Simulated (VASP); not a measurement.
# GaAs (P6_3/mmc) in VASP: single point with HSE06

Aim: the single point of GaAs with HSE06.

All numbers are computed with VASP 6.6.1; they aren't measurements. Logs are shortened: lines on timing, memory, paths and dates and some standing lists are left out, and cuts for length are marked.

## 1. The cell of the first run

The structure is hexagonal, space group P6_3/mmc (No. 194). The conventional cell has a = 3.732 Å, b = 3.732 Å, c = 6.333 Å, α = 90.00°, β = 90.00°, γ = 120.00°. Ga (site symmetry -3m) has 6 As at 2.67 Å and 2 Ga at 3.17 Å within 3.5 Å. As (site symmetry -6m2) has 6 Ga at 2.67 Å within 3.5 Å.

## 2. Single point, HSE06

File POSCAR:

```
GaAs
1.0
    3.7321680210      0.0000000000      0.0000000000
   -1.8660840105      3.2321523174      0.0000000000
    0.0000000000      0.0000000000      6.3327909813
Ga As
2 2
Direct
    0.0000000000      0.0000000000      0.0000000000
    0.0000000000      0.0000000000      0.5000000000
    0.3333333333      0.6666666667      0.2500000000
    0.6666666667      0.3333333333      0.7500000000
```

File INCAR.step1:

```
SYSTEM = GaAs
ALGO = Normal ; EDIFF = 1E-5
ENCUT = 520 ; GGA = PE
ISIF = 2 ; ISMEAR = -1
LASPH = .True. ; LREAL = .False.
LWAVE = .True. ; NBANDS = 26
NELM = 60 ; PREC = Accurate
SIGMA = 0.5
```

File INCAR.step2:

```
SYSTEM = GaAs
ALGO = Normal ; EDIFF = 1E-6
ENCUT = 520 ; GGA = PE
HFSCREEN = 0.2079 ; ISIF = 2
ISMEAR = -1 ; ISTART = 1
LASPH = .True. ; LCHARG = .True.
LELF = .True. ; LHFCALC = .True.
LREAL = .False. ; LVHAR = .True.
LWAVE = .False. ; NBANDS = 26
NELM = 60 ; PREC = Accurate
PRECFOCK = Normal ; SIGMA = 0.5
```

File KPOINTS:

```
k-points
0
Gamma
  6 6 2
  0 0 0
```

Potentials or basis: VASP PAW PBE potentials, release 64 (Ga_d, As).

The run is started by

```bash
$ cat potpaw_PBE.64/Ga_d/POTCAR potpaw_PBE.64/As/POTCAR > POTCAR
$ cp INCAR.step1 INCAR
$ mpirun -np 1 vasp_std > vasp.out
$ cp INCAR.step2 INCAR
$ mpirun -np 1 vasp_std > vasp.out
```

OUTCAR:

```text
SYSTEM = GaAs
   EDIFF = 1E-6
   ENCUT = 520
   GGA = PE
   HFSCREEN = 0.2079
   ISIF = 2
   ISMEAR = -1
   ISTART = 1
   LASPH = .True.
   LHFCALC = .True.
   LREAL = .False.
   NELM = 60
   PREC = Accurate
   PRECFOCK = Normal

 ion  position               nearest neighbor table
   1  0.000  0.000  0.000-   3 2.67   4 2.67   4 2.67   3 2.67   4 2.67   3 2.67
   2  0.000  0.000  0.500-   3 2.67   4 2.67   4 2.67   3 2.67   4 2.67   3 2.67
   3  0.333  0.667  0.250-   1 2.67   2 2.67   1 2.67   2 2.67   1 2.67   2 2.67
   4  0.667  0.333  0.750-   1 2.67   2 2.67   1 2.67   2 2.67   1 2.67   2 2.67

  LATTYP: Found a hexagonal cell.
 ALAT       =     3.7321680210
 C/A-ratio  =     1.6968129371

  Lattice vectors:

 A1 = (   3.7321680210,   0.0000000000,   0.0000000000)
 A2 = (  -1.8660840105,   3.2321523174,   0.0000000000)
 A3 = (   0.0000000000,   0.0000000000,   6.3327909813)

Analysis of symmetry for initial positions (statically):
=====================================================================
 Subroutine PRICEL returns:
 Original cell was already a primitive cell.

 Routine SETGRP: Setting up the symmetry group for a
 hexagonal supercell.

 Subroutine GETGRP returns: Found 24 space group operations
 (whereof 12 operations were pure point group operations)
 out of a pool of 24 trial point group operations.

The static configuration has the point symmetry D_3d.
 The point group associated with its full space group is D_6h.

Analysis of symmetry for dynamics (positions and initial velocities):
=====================================================================
 Subroutine PRICEL returns:
 Original cell was already a primitive cell.

 Routine SETGRP: Setting up the symmetry group for a
 hexagonal supercell.

 Subroutine GETGRP returns: Found 24 space group operations
 (whereof 12 operations were pure point group operations)
 out of a pool of 24 trial point group operations.

The dynamic configuration has the point symmetry D_3d.
 The point group associated with its full space group is D_6h.

 Subroutine INISYM returns: Found 24 space group operations
 (whereof 12 operations are pure point group operations),
 and found     1 'primitive' translations

----------------------------------------------------------------------------------------

                                     Primitive cell

  volume of cell :      76.3920

  direct lattice vectors                    reciprocal lattice vectors
     3.732168021  0.000000000  0.000000000     0.267940777  0.154695680  0.000000000
    -1.866084011  3.232152317  0.000000000     0.000000000  0.309391360  0.000000000
     0.000000000  0.000000000  6.332790981     0.000000000  0.000000000  0.157908259

  length of vectors
     3.732168021  3.732168021  6.332790981     0.309391360  0.309391360  0.157908259

  position of ions in fractional coordinates (direct lattice)
     0.000000000  0.000000000  0.000000000
     0.000000000  0.000000000  0.500000000
     0.333333333  0.666666667  0.250000000
     0.666666667  0.333333333  0.750000000

  ion indices of the primitive-cell ions
   primitive index   ion index
                 1           1
                 2           2
                 3           3
                 4           4

----------------------------------------------------------------------------------------

 KPOINTS: k-points

Automatic generation of k-mesh.
 Grid dimensions read from file:
 generate k-points for:    6    6    2

 Generating k-lattice:

  Cartesian coordinates                     Fractional coordinates (reciprocal lattice)
     0.044656796  0.025782613  0.000000000     0.166666667  0.000000000  0.000000000
     0.000000000  0.051565227  0.000000000     0.000000000  0.166666667  0.000000000
     0.000000000  0.000000000  0.078954130     0.000000000  0.000000000  0.500000000

  Length of vectors
     0.051565227  0.051565227  0.078954130

  Shift w.r.t. Gamma in fractional coordinates (k-lattice)
     0.000000000  0.000000000  0.000000000

 Subroutine IBZKPT returns following result:
 ===========================================

 Found     14 irreducible k-points:

 Following reciprocal coordinates:
            Coordinates               Weight
  0.000000  0.000000  0.000000      1.000000
  0.166667  0.000000  0.000000      6.000000
  0.333333  0.000000  0.000000      6.000000
  0.500000  0.000000  0.000000      3.000000
  0.166667  0.166667  0.000000      6.000000
  0.333333  0.166667  0.000000     12.000000
  0.333333  0.333333  0.000000      2.000000
  0.000000  0.000000  0.500000      1.000000
  0.166667  0.000000  0.500000      6.000000
  0.333333  0.000000  0.500000      6.000000
  0.500000  0.000000  0.500000      3.000000
  0.166667  0.166667  0.500000      6.000000
  0.333333  0.166667  0.500000     12.000000
  0.333333  0.333333  0.500000      2.000000
   k-points           NKPTS =     14   k-points in BZ     NKDIM =     72   number of bands    NBANDS=     26
   number of dos      NEDOS =    301   number of ions     NIONS =      4
   total plane-waves  NPLWV =  37632
   dimension x,y,z NGX =    28 NGY =   28 NGZ =   48
   dimension x,y,z NGXF=    56 NGYF=   56 NGZF=   96
   ions per type =               2   2
   NGX,Y,Z   is equivalent  to a cutoff of  12.47, 12.47, 12.60 a.u.
   NGXF,Y,Z  is equivalent  to a cutoff of  24.94, 24.94, 25.20 a.u.
 SYSTEM =  GaAs
   PREC   = accura    normal or accurate (medium, high low for compatibility)
   ISTART =      1    job   : 0-new  1-cont  2-samecut
   ICHARG =      0    charge: 1-file 2-atom 10-const
   ISPIN  =      1    spin polarized calculation?
   LNONCOLLINEAR =      F non collinear calculations
   LSORBIT =      F    spin-orbit coupling
   LASPH  =      T    aspherical Exc in radial PAW
   ENCUT  =  520.0 eV  38.22 Ry    6.18 a.u.   6.94  6.94 11.77*2*pi/ulx,y,z
   NELM   =     60;   NELMIN=  2; NELMDL=  0     # of ELM steps
   EDIFF  = 0.1E-05   stopping-criterion for ELM
   LREAL  =      F    real-space projection
   EDIFFG = 0.1E-04   stopping-criterion for IOM
   NSW    =      0    number of steps for IOM
   IBRION =     -1    ionic relax: 0-MD 1-quasi-New 2-CG
   NFREE  =      0    steps in history (QN), initial steepest desc. (CG)
   ISIF   =      2    stress and relaxation
   ISYM   =      3    0-nonsym 1-usesym 2-fastsym
   POTIM  = 0.5000    time-step for ionic-motion
   TEBEG  =    0.0;   TEEND  =   0.0 temperature during run
   PSTRESS=    0.0 pullay stress
   NELECT =      36.0000    total number of electrons
   NUPDOWN=      -1.0000    fix difference up-down
   EMIN   =  10.00;   EMAX   =-10.00  energy-range for DOS
   EFERMI =   0.00;   METHOD = LEGACY
   ISMEAR =    -1;   SIGMA  =   0.50  broadening in eV -4-tet -1-fermi 0-gaus
   EFERMI_NEDOS =   21; number of points for ismear=-14 and -15
   IALGO  =     38    algorithm
   IMIX   =      1    mixing-type and parameters
     AMIX     =   0.40;   BMIX     =  1.00
     AMIX_MAG =   1.60;   BMIX_MAG =  1.00
  volume/ion in A,a.u.               =      19.10       128.88
  Fermi-wavevector in a.u.,A,eV,Ry     =   1.273971  2.407456 22.082291  1.623003
  Thomas-Fermi vector in A             =   2.406765
   LORBIT       =      0    0 simple, 1 ext, 2 COOP (PROOUT), +10 PAW based schemes
   GGA     = PE    functional components
   LHFCALC =     T    Hartree Fock is set to
   PRECFOCK=normal    Normal, Fast or Accurate (Low or Medium for compatibility)
   ENCUT4O =  -1.0   cutoff for four orbital integrals eV
   NKREDX  =     1    reduce k-point grid by
   NKREDY  =     1    reduce k-point grid by
   NKREDZ  =     1    reduce k-point grid by
   AEXX    =    0.2500 exact exchange contribution
   HFSCREEN=    0.2079 screening length (either q_TF or 0.3 A-1)
   HFSCREENC=   0.2079 screening length for correlation (either q_TF or 0.3 A-1)
   ENCUTFOCK=  -1.0 apply spherical cutoff to Coloumb kernel
   IVDW    =     0    specifies the selected vdW correction
   LEPSILON=     F    determine dielectric tensor
   LRPA    =     F    only Hartree local field effects (RPA)
 non-spin polarized calculation
  energy-cutoff  :      520.00
  volume of cell :       76.39
 maximum number of plane-waves:      2070
 NGX is ok and might be reduce to    28

 number of electron      35.9999961 magnetization

 Free energy of the ion-electron system (eV)
  ---------------------------------------------------
  ext. energy  EPLUGINS =         0.00000000
  ---------------------------------------------------
  free energy    TOTEN  =       -18.45856051 eV

  energy without entropy =      -17.33288997  energy(sigma->0) =      -17.89572524

 E-fermi :   5.4610     XC(G=0):  -8.8404

 val. band max:        5.1899758916   @ k =   0.0000   0.0000   0.0000
 cond. band min:       5.4939493635   @ k =   0.0000   0.0000   0.0000
 fundamental gap:      0.3039734719
 Fermi energy:         5.4609655214

 k-point     1 :       0.0000    0.0000    0.0000
  band No.  band energies     occupation
      1     -12.3743      2.00000
      2     -12.3582      2.00000
      3     -12.3582      2.00000
      4     -12.3017      2.00000
      5     -12.3017      2.00000
      6     -12.2834      2.00000
[... 18 lines left out ...]
     25      12.0323      0.00000
     26      12.4434      0.00000

 k-point     2 :       0.1667    0.0000    0.0000
  band No.  band energies     occupation
      1     -12.3899      2.00000
      2     -12.3704      2.00000
      3     -12.3575      2.00000
      4     -12.3094      2.00000
      5     -12.2963      2.00000
      6     -12.2868      2.00000
[... 18 lines left out ...]
     25      12.5400      0.00000
     26      12.6851      0.00000

 k-point     3 :       0.3333    0.0000    0.0000
  band No.  band energies     occupation
      1     -12.4498      2.00000
      2     -12.3630      2.00000
      3     -12.3591      2.00000
      4     -12.3260      2.00000
      5     -12.2937      2.00000
      6     -12.2889      2.00000
[... 18 lines left out ...]
     25      14.7273      0.00000
     26      14.8034      0.00000

 k-point     4 :       0.5000    0.0000    0.0000
  band No.  band energies     occupation
      1     -12.4780      2.00000
      2     -12.3609      2.00000
      3     -12.3596      2.00000
      4     -12.3346      2.00000
      5     -12.2971      2.00000
      6     -12.2868      2.00000
[... 18 lines left out ...]
     25      13.7271      0.00000
     26      15.2628      0.00000

 k-point     5 :       0.1667    0.1667    0.0000
  band No.  band energies     occupation
      1     -12.4269      2.00000
      2     -12.3673      2.00000
      3     -12.3639      2.00000
      4     -12.3173      2.00000
      5     -12.2942      2.00000
      6     -12.2891      2.00000
[... 18 lines left out ...]
     25      13.7593      0.00000
     26      14.1620      0.00000

 k-point     6 :       0.3333    0.1667    0.0000
  band No.  band energies     occupation
      1     -12.4576      2.00000
      2     -12.3804      2.00000
      3     -12.3591      2.00000
      4     -12.3247      2.00000
      5     -12.2940      2.00000
      6     -12.2898      2.00000
[... 137 lines left out ...]
 k-point    11 :       0.5000    0.0000    0.5000
  band No.  band energies     occupation
      1     -12.4061      2.00000
      2     -12.4061      2.00000
      3     -12.3232      2.00000
      4     -12.3232      2.00000
      5     -12.2950      2.00000
      6     -12.2950      2.00000
[... 18 lines left out ...]
     25      13.2459      0.00000
     26      13.2459      0.00000

 k-point    12 :       0.1667    0.1667    0.5000
  band No.  band energies     occupation
      1     -12.3740      2.00000
      2     -12.3740      2.00000
      3     -12.3277      2.00000
      4     -12.3277      2.00000
      5     -12.2921      2.00000
      6     -12.2921      2.00000
[... 18 lines left out ...]
     25      13.2053      0.00000
     26      13.2053      0.00000

 k-point    13 :       0.3333    0.1667    0.5000
  band No.  band energies     occupation
      1     -12.3959      2.00000
      2     -12.3959      2.00000
      3     -12.3323      2.00000
      4     -12.3323      2.00000
      5     -12.2881      2.00000
      6     -12.2881      2.00000
[... 18 lines left out ...]
     25      15.0537      0.00000
     26      15.0537      0.00000

 k-point    14 :       0.3333    0.3333    0.5000
  band No.  band energies     occupation
      1     -12.3921      2.00000
      2     -12.3921      2.00000
      3     -12.3439      2.00000
      4     -12.3439      2.00000
      5     -12.2808      2.00000
      6     -12.2808      2.00000
[... 18 lines left out ...]
     25      15.1087      0.00000
     26      15.1087      0.00000

------------------------ aborting loop because EDIFF is reached ----------------------------------------

  FORCE on cell =-STRESS in cart. coord.  units (eV):
  Direction    XX          YY          ZZ          XY          YZ          ZX
  --------------------------------------------------------------------------------------
  -------------------------------------------------------------------------------------
  Total        0.5858600      0.5858600      0.6150561      0.0000000      0.0000000     -0.0000000
  in kB       12.2872948     12.2872948     12.8996271      0.0000000      0.0000000     -0.0000000
  external PRESSURE =      12.4914055 kB  Pullay stress =       0.0000000 kB

 VOLUME and BASIS-vectors are now :
 -----------------------------------------------------------------------------
  energy-cutoff  :      520.00
  volume of cell :       76.39
      direct lattice vectors                 reciprocal lattice vectors
     3.732168021  0.000000000  0.000000000     0.267940777  0.154695680  0.000000000
    -1.866084011  3.232152317  0.000000000     0.000000000  0.309391360  0.000000000
     0.000000000  0.000000000  6.332790981     0.000000000  0.000000000  0.157908259

 POSITION                                       TOTAL-FORCE (eV/Angst)
 -----------------------------------------------------------------------------------
      0.00000      0.00000      0.00000         0.000000      0.000000      0.000000
      0.00000      0.00000      3.16640        -0.000000      0.000000      0.000000
     -0.00000      2.15477      1.58320         0.000000      0.000000     -0.000000
      1.86608      1.07738      4.74959        -0.000000     -0.000000      0.000000
 -----------------------------------------------------------------------------------
    total drift:                                0.000005      0.000018     -0.000022

  FREE ENERGIE OF THE ION-ELECTRON SYSTEM (eV)
  ---------------------------------------------------
  free  energy   TOTEN  =       -18.4585605139 eV

  energy  without entropy=      -17.3328899658  energy(sigma->0) =      -17.89572524
```

Wall time 1.9 h (1 thread of Intel Xeon Platinum 8259CL at 2.50GHz (Skylake/Cascade Lake), shared host); peak memory 0.34 GiB.

Results:

* Free energy: -18.4586 eV
* Pressure: 1.2 GPa
* Band gap on the k mesh: zero (bands 18 and 19 overlap by 4.11 eV)

Caveat: the k points lie up to 0.50 Å⁻¹ apart, too coarse for converged energies and pressures of a metal; so wide a smearing shifts energies and pressures; the PAW data sets were made with another functional, which shifts forces and pressure a little.

The gap in the log of VASP goes by the Fermi energy; the results here count the filled bands.